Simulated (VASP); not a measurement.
Crystal: CdTe.

```
Cd Te
1.0
    -0.02187    3.25809    3.25809
     3.25809   -0.02187    3.25809
     3.25809    3.25809   -0.02187
Cd Te
1 1
Direct
  0.99931 0.99931 0.99931
  0.25069 0.25069 0.25069
```

This cell differs from its parent crystal: strain along [111] -1.0%.

Base run:

| Item | Value |
| --- | --- |
| Program | VASP 6.6.1 |
| Functional | r2SCAN |
| Potentials or basis | VASP PAW PBE potentials, release 64 (Cd, Te) |
| Cutoff | 520 eV |
| k mesh | 6 × 6 × 6 |
| Occupations | gaussian, width 0.01 eV |
| Spin | no spin polarisation |

Its results: band gap on the k mesh 1.15 eV; pressure 0.5 GPa.

Problem. The run is repeated on the same cell with these changes: functional from r2SCAN to HSE06; k mesh from 6 × 6 × 6 to 4 × 4 × 4. What comes out?

Solution. Band gap on the k mesh 1.44 eV; pressure 0.6 GPa.

Several settings changed at once.

Caveats: the PAW data sets were made with another functional, which shifts forces and pressure a little; spin-orbit coupling is left out, which moves the levels of the heavy elements.

Wall time of the runs with 2 atoms in the input: r2SCAN single point, 2.1 min; HSE06 single point, 22 min. They ran on one MPI rank of Intel Xeon Platinum 8259CL (Skylake/Cascade Lake). The times give a sense of scale, and aren't a controlled comparison. The hosts were shared, so the times are rough.
